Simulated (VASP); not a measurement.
Input of a VASP 6.6.1 run:

File INCAR:

```
SYSTEM = FeO
PREC = Accurate
ENCUT = 520
EDIFF = 1E-6
ISMEAR = 0
SIGMA = 0.05
LREAL = .FALSE.
LASPH = .TRUE.
NELM = 60
ALGO = Normal
ISIF = 2
LWAVE = .FALSE.
LCHARG = .FALSE.
GGA = PE
NBANDS = 14
```

The input KPOINTS:

```
Automatic mesh
0
G
  14 14 14
  0 0 0
```

Contents of POSCAR:

```
FeO
1.0
    0.0000000000      2.0721091853      2.0721091853
    2.0721091853      0.0000000000      2.0721091853
    2.0721091853      2.0721091853      0.0000000000
Fe O
1 1
Direct
    0.0000000000      0.0000000000      0.0000000000
    0.5000000000      0.5000000000      0.5000000000
```

Potentials or basis: VASP PAW PBE potentials, release 64 (Fe, O).

Launch:

```console
$ cat potpaw_PBE.64/Fe/POTCAR potpaw_PBE.64/O/POTCAR > POTCAR
$ mpirun -np 1 vasp_std > vasp.out
```

Task: What does it give for the pressure?

Result: -7.7 GPa.

Task: Predict the band gap on the k mesh.

Result: Zero (band 7 reaches 6.94 eV, above the bottom of band 8 at 5.92 eV).

Caveat: the run has no spin polarisation; semilocal functionals often make such compounds metallic where correlation or magnetic order opens a gap, which also shifts bond lengths. Spin polarisation is off, so any magnetic state and its effect on volume and gap are missing.

Time and hardware: the PBE single point behind this (2 atoms in its input) took 23 s of wall time on one MPI rank of AMD EPYC 7R43 (Zen 3). The host was shared, so the time is rough.
